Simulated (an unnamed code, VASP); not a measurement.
**ScIn3Rh in VASP and in the unnamed code**

```
CELL_PARAMETERS angstrom
5.70294 0.00000 0.00000
-2.85147 4.93889 0.00000
0.00000 0.00000 4.92783
ATOMIC_POSITIONS crystal
Sc 0.00000 0.00000 0.50000
In 0.50000 0.00000 0.00000
In 0.00000 0.50000 0.00000
In 0.50000 0.50000 0.00000
Rh 0.00000 0.00000 0.00000
```

Alike in both runs: functional PBE; k mesh 3 × 3 × 4; occupations gaussian, width 0.1 eV; no spin polarisation.

The unnamed code relaxed the structure, and its values are those at the end. VASP's run is a single point on that final structure, the one shown.

|  | VASP | unnamed code |
| --- | --- | --- |
| version | VASP 6.6.1 | unnamed code |
| potentials or method | VASP PAW PBE potentials, release 64 (Sc_sv, In_d, Rh_pv) | scalar-relativistic, plane waves, PAW |
| plane-wave cutoff (eV) | 500 | 420 |
| valence electrons in the cell | 65 | 67 |

The unnamed code gave:

| Property | Result |
| --- | --- |
| gap on the k mesh at the Fermi level (eV) | none |
| pressure (GPa) | -0.1 |

Q: Estimate VASP's values.

A: gap on the k mesh at the Fermi level (eV): none; pressure (GPa): 0.0.

A gap of «none» marks a metal or a gap that the smearing closes. With one functional, cell and mesh, what is left measures potentials, basis and numerics. VASP's potentials hold 65 valence electrons a cell and the unnamed code's 67, so a difference there can come from the potentials and not from the codes.

The k mesh is coarse, so the values compare programs but aren't converged.

Time and hardware:

|  | VASP | unnamed code |
| --- | --- | --- |
| wall time | not given | 22 s |
| run on | 1 core | 1 thread |
| processor | Intel Xeon 6975P-C (Granite Rapids) | Intel Xeon 6975P-C (Granite Rapids) |
| launch command | `mpirun -np 1 vasp_std > vasp.out` | `dft run input.yaml --threads 1 --pin off --max-ram 2560MiB --backend cpu --events-out ev --progress --plain --runs-dir out` |

Each run was timed once on a host shared with other jobs, which can slow it. The unnamed code's time covers its whole relaxation, of 6 steps. The unnamed code was a development build. These times show the scale of the cost.
